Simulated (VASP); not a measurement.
Write the native input for VASP 6.6.1 that does the following.

```
Task                   : single point
Functional             : LDA
Potentials or basis    : VASP PAW LDA potentials, release 64 (C)
Cutoff                 : 520 eV
k mesh                 : 12 × 12 × 4
Occupations            : gaussian, width 0.05 eV
Spin                   : no spin polarisation
Dipole correction      : no
Further INCAR settings : ALGO = Normal; EDIFF = 1e-06; NBANDS = 26
```

The structure of C lies in POSCAR:

```
C
1.0
    2.4896249417      0.0000000000      0.0000000000
   -1.2448124708      2.1560784454      0.0000000000
    0.0000000000      0.0000000000      8.2142660865
C
8
Direct
   -0.0409517438     -0.0132184430      0.0929365318
    0.0409517438      0.0132184430      0.5929365318
    0.0409517438      0.0132184430      0.4070634682
   -0.0409517438     -0.0132184430      0.9070634682
    0.2994035268      0.6557147713      0.1555443640
    0.7005964732      0.3442852287      0.6555443640
    0.3672631399      0.6776185621      0.3444556360
    0.6327368601      0.3223814379      0.8444556360
```

This cell differs from its parent crystal: atoms displaced along several vibrational modes.

One way to write it, as run:

INCAR

```
SYSTEM = C
PREC = Accurate
ENCUT = 520
EDIFF = 1E-6
ISMEAR = 0
SIGMA = 0.05
LREAL = .FALSE.
LASPH = .TRUE.
NELM = 100
ALGO = Normal
ISIF = 2
LWAVE = .FALSE.
LCHARG = .FALSE.
NBANDS = 26
```

KPOINTS

```
regular mesh
0
G
  12 12 4
  0 0 0
```

Potentials or basis: VASP PAW LDA potentials, release 64 (C).

Run with:

```bash
$ cat potpaw_LDA.64/C/POTCAR > POTCAR
$ mpirun -np 1 vasp_std > vasp.out
```

It gave:

| Item | Value |
| --- | --- |
| Pressure | 1.7 GPa |
| Largest force | 0.644 eV/Å |
| Band gap on the k mesh | 4.57 eV (least direct gap 5.35 eV) |

Caveat: the cell differs from its parent crystal (atoms displaced along several vibrational modes).

Wall time 77 s on 1 thread of Intel(R) Xeon(R) 6975P-C (Granite Rapids), on a shared host, peak memory 0.26 GiB.
